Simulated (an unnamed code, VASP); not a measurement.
## Ge2H in VASP and in the unnamed code

The input INCAR:

```
SYSTEM = Ge2H
ALGO = Normal
DIPOL = 0.5 0.5 0.399
EDIFF = 1E-6
ENCUT = 520
GGA = PE
IDIPOL = 3
ISIF = 2
ISMEAR = 0
IVDW = 12
KPAR = 2
LASPH = .TRUE.
LCHARG = .TRUE.
LDIPOL = .TRUE.
LREAL = Auto
LVACPOTAV = .TRUE.
LVHAR = .TRUE.
LWAVE = .FALSE.
NBANDS = 198
NELM = 100
PREC = Accurate
SIGMA = 0.1
```

File KPOINTS:

```
k-points
0
G
  3 3 1
  0 0 0
```

The input POSCAR:

```
Ge2H
1.0
    8.0601468066      0.0000000000      0.0000000000
    0.0000000000      8.0601468066      0.0000000000
    0.0000000000      0.0000000000     29.9684764922
Ge H
24 12
Direct
    0.5000000000      0.2500000000      0.2964230068
    0.5000000000      0.7500000000      0.2964230068
    0.0000000000      0.2500000000      0.2964230068
    0.0000000000      0.7500000000      0.2964230068
    0.5000000000      0.5000000000      0.3439678367
    0.5000000000      0.0000000000      0.3439678367
    0.0000000000      0.5000000000      0.3439678367
    0.0000000000      0.0000000000      0.3439678367
    0.7500000000      0.5000000000      0.3915126666
    0.7500000000      0.0000000000      0.3915126666
    0.2500000000      0.5000000000      0.3915126666
    0.2500000000      0.0000000000      0.3915126666
    0.7501021775      0.7500217316      0.4362954401
    0.7511854679      0.2499716354      0.4364650026
    0.2493953947      0.7500261811      0.4412337026
    0.2499062649      0.2499949246      0.4414298360
   -0.0108782162      0.7501303758      0.4870773433
   -0.0099975901      0.2500790488      0.4875047510
    0.5101560301      0.7514932497      0.4867433150
    0.5110149164      0.2489304018      0.4868632215
    0.9069097471     -0.0001681130      0.5292236019
    0.9082145991      0.5004081472      0.5294478626
    0.5935971311     -0.0002418657      0.5292919293
    0.5949587154      0.5008727304      0.5280286839
    0.3502319989      0.2499753672      0.2646466836
    0.3500623479      0.7500332006      0.2647053898
    0.8472775589      0.2501188649      0.2657372508
    0.8471483965      0.7499146865      0.2657843686
    0.6526914936      0.2499525954      0.2657295194
    0.6525425975      0.7500481371      0.2656756487
    0.1496613699      0.2500687610      0.2646077328
    0.1495138783      0.7499267017      0.2645558639
    0.9710158274     -0.0020807135      0.5781272494
    0.9686072936      0.5029140387      0.5785363672
    0.5295376081     -0.0021927530      0.5780676550
    0.5286804423      0.5011259358      0.5772054715
```

Input for the unnamed code:

```yaml
crystal:
  lattice:
    - [8.0601468066, 0.0, 0.0]
    - [0.0, 8.0601468066, 0.0]
    - [0.0, 0.0, 29.9684764922]
  atoms:
    - { symbol: Ge, position: [0.5, 0.25, 0.2964230068] }
    - { symbol: Ge, position: [0.5, 0.75, 0.2964230068] }
    - { symbol: Ge, position: [0.0, 0.25, 0.2964230068] }
    - { symbol: Ge, position: [0.0, 0.75, 0.2964230068] }
    - { symbol: Ge, position: [0.5, 0.5, 0.3439678367] }
    - { symbol: Ge, position: [0.5, 0.0, 0.3439678367] }
    - { symbol: Ge, position: [0.0, 0.5, 0.3439678367] }
    - { symbol: Ge, position: [0.0, 0.0, 0.3439678367] }
    - { symbol: Ge, position: [0.75, 0.5, 0.3915126666] }
    - { symbol: Ge, position: [0.75, 0.0, 0.3915126666] }
    - { symbol: Ge, position: [0.25, 0.5, 0.3915126666] }
    - { symbol: Ge, position: [0.25, 0.0, 0.3915126666] }
    - { symbol: Ge, position: [0.7501021775, 0.7500217316, 0.4362954401] }
    - { symbol: Ge, position: [0.7511854679, 0.2499716354, 0.4364650026] }
    - { symbol: Ge, position: [0.2493953947, 0.7500261811, 0.4412337026] }
    - { symbol: Ge, position: [0.2499062649, 0.2499949246, 0.441429836] }
    - { symbol: Ge, position: [-0.0108782162, 0.7501303758, 0.4870773433] }
    - { symbol: Ge, position: [-0.0099975901, 0.2500790488, 0.487504751] }
    - { symbol: Ge, position: [0.5101560301, 0.7514932497, 0.486743315] }
    - { symbol: Ge, position: [0.5110149164, 0.2489304018, 0.4868632215] }
    - { symbol: Ge, position: [0.9069097471, -0.000168113, 0.5292236019] }
    - { symbol: Ge, position: [0.9082145991, 0.5004081472, 0.5294478626] }
    - { symbol: Ge, position: [0.5935971311, -0.0002418657, 0.5292919293] }
    - { symbol: Ge, position: [0.5949587154, 0.5008727304, 0.5280286839] }
    - { symbol: H, position: [0.3502319989, 0.2499753672, 0.2646466836] }
    - { symbol: H, position: [0.3500623479, 0.7500332006, 0.2647053898] }
    - { symbol: H, position: [0.8472775589, 0.2501188649, 0.2657372508] }
    - { symbol: H, position: [0.8471483965, 0.7499146865, 0.2657843686] }
    - { symbol: H, position: [0.6526914936, 0.2499525954, 0.2657295194] }
    - { symbol: H, position: [0.6525425975, 0.7500481371, 0.2656756487] }
    - { symbol: H, position: [0.1496613699, 0.250068761, 0.2646077328] }
    - { symbol: H, position: [0.1495138783, 0.7499267017, 0.2645558639] }
    - { symbol: H, position: [0.9710158274, -0.0020807135, 0.5781272494] }
    - { symbol: H, position: [0.9686072936, 0.5029140387, 0.5785363672] }
    - { symbol: H, position: [0.5295376081, -0.002192753, 0.578067655] }
    - { symbol: H, position: [0.5286804423, 0.5011259358, 0.5772054715] }
basis:
  ecutwfc: 420
kpoints:
  mp_grid: { grid: [3, 3, 1] }
hamiltonian:
  xc: pbe
  dispersion: d3bj
scf:
  occupations: { method: gaussian, width: 0.1 }
output:
  forces: true
  eigenvalues: true
  write_density: true
  volumetric_format: npy
efield:
  axis: 3
  dipole_correction: true
  ramp_width: 0.04
```

Alike in both runs: task single point; functional PBE; dispersion D3(BJ); k mesh 3 × 3 × 1; occupations gaussian, width 0.1 eV; no spin polarisation.

|  | VASP | unnamed code |
| --- | --- | --- |
| version | VASP 6.6.1 | unnamed code |
| potentials or method | VASP PAW PBE potentials, release 64 (Ge_d, H) | scalar-relativistic, plane waves, PAW |
| plane-wave cutoff (eV) | 520 | 420 |
| valence electrons in the cell | 348 | 348 |

```csv
,VASP,unnamed code,unnamed code less VASP
gap on the k mesh at the Fermi level (eV),0.92,0.92,-0.003
least direct gap on the mesh (eV),1.02,1.01,-0.003
rms of the force components (eV/Å),0.112,0.115,+0.0023
```

Atom by atom the forces differ by 0.014 eV/Å (rms over components).

How long it took:

|  | VASP | unnamed code |
| --- | --- | --- |
| wall time | not given | 41 s |
| run on | 4 cores (one MPI rank each) | 8 threads |
| processor | Intel Xeon Platinum 8488C (Sapphire Rapids) | Arm Neoverse V2 |
| launch command | `mpirun -np 4 vasp_std > vasp.out` | `dft run input.yaml --threads 8 --pin off --max-ram 20480MiB --backend cpu --events-out ev --progress --plain --runs-dir out` |

Each time is that of a single run on a host shared with other jobs, which can slow it. A run may also have computed things that aren't shown. The unnamed code was a development build. These times show the scale of the cost.
